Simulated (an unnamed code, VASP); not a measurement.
Ag4W3 in VASP and in the unnamed code

The input INCAR:

```
SYSTEM = Ag4W3
PREC = Accurate
ENCUT = 600
EDIFF = 1E-7
ISMEAR = 0
SIGMA = 0.1
LREAL = .FALSE.
LASPH = .TRUE.
NELM = 80
ALGO = Fast
ISIF = 3
LWAVE = .FALSE.
LCHARG = .FALSE.
GGA = PE
IBRION = 2
NSW = 100
EDIFFG = -0.01
```

KPOINTS

```
regular mesh
0
G
  8 8 8
  0 0 0
```

Contents of POSCAR:

```
Ag4W3
1.0
    5.2999429156      0.0000000000      0.0000000000
    0.0000000000      5.2999429156      0.0000000000
    0.0000000000      0.0000000000      5.2999429156
Ag W
4 3
Direct
    0.0000000000      0.5000000000      0.5000000000
    0.5000000000      0.0000000000      0.5000000000
    0.5000000000      0.5000000000      0.0000000000
    0.0000000000      0.0000000000      0.0000000000
    0.5000000000      0.0000000000      0.0000000000
    0.0000000000      0.5000000000      0.0000000000
    0.0000000000      0.0000000000      0.5000000000
```

Input for the unnamed code:

```yaml
crystal:
  lattice:
    - [5.2999429156, 0.0, 0.0]
    - [0.0, 5.2999429156, 0.0]
    - [0.0, 0.0, 5.2999429156]
  atoms:
    - { symbol: Ag, position: [0.0, 0.5, 0.5] }
    - { symbol: Ag, position: [0.5, 0.0, 0.5] }
    - { symbol: Ag, position: [0.5, 0.5, 0.0] }
    - { symbol: Ag, position: [0.0, 0.0, 0.0] }
    - { symbol: W, position: [0.5, 0.0, 0.0] }
    - { symbol: W, position: [0.0, 0.5, 0.0] }
    - { symbol: W, position: [0.0, 0.0, 0.5] }
basis:
  ecutwfc: 420
kpoints:
  mp_grid: { grid: [8, 8, 8] }
hamiltonian:
  xc: pbe
scf:
  occupations: { method: gaussian, width: 0.1 }
output:
  forces: true
  stress: true
  eigenvalues: true
  write_density: true
  write_potential: true
  elf: true
  volumetric_format: npy
relax:
  adjacent_minimum: "off"
  f_tol: 0.01
  max_steps: 80
  cell: { stress_tol: 0.05 }
```

Alike in both runs: task relaxation of cell and atoms; functional PBE; k mesh 8 × 8 × 8; occupations gaussian, width 0.1 eV; no spin polarisation.

|  | VASP | unnamed code |
| --- | --- | --- |
| version | VASP 6.6.1 | unnamed code |
| potentials or method | VASP PAW PBE potentials, release 64 (Ag, W_sv) | scalar-relativistic, plane waves, PAW |
| plane-wave cutoff (eV) | 600 | 420 |
| valence electrons in the cell | 86 | 118 |

```csv
,VASP,unnamed code,unnamed code less VASP
"gap on the k mesh at the Fermi level, each at its own relaxed structure (eV)",none,none,-
relaxed volume (Å³/atom),21.43,21.43,0.000
relaxed length of the cell vector where the two differ most in proportion (Å),5.313,5.313,0.0000
```

A gap of «none» marks a metal or a gap that the smearing closes. VASP's potentials hold 86 valence electrons a cell and the unnamed code's 118, so a difference there can come from the potentials and not from the codes.

Spin-orbit coupling is off throughout.

Cost of the runs:

- unnamed code: 45 s of wall time on 1 thread of an AMD EPYC 9R14 (Zen 4), started by `dft run input.yaml --threads 1 --pin off --max-ram 2560MiB --backend cpu --events-out ev --progress --plain --runs-dir out`.

Each run was timed once on a host shared with other jobs, which can slow it. The unnamed code's time covers its whole relaxation, of 4 steps. The unnamed code was a development build.
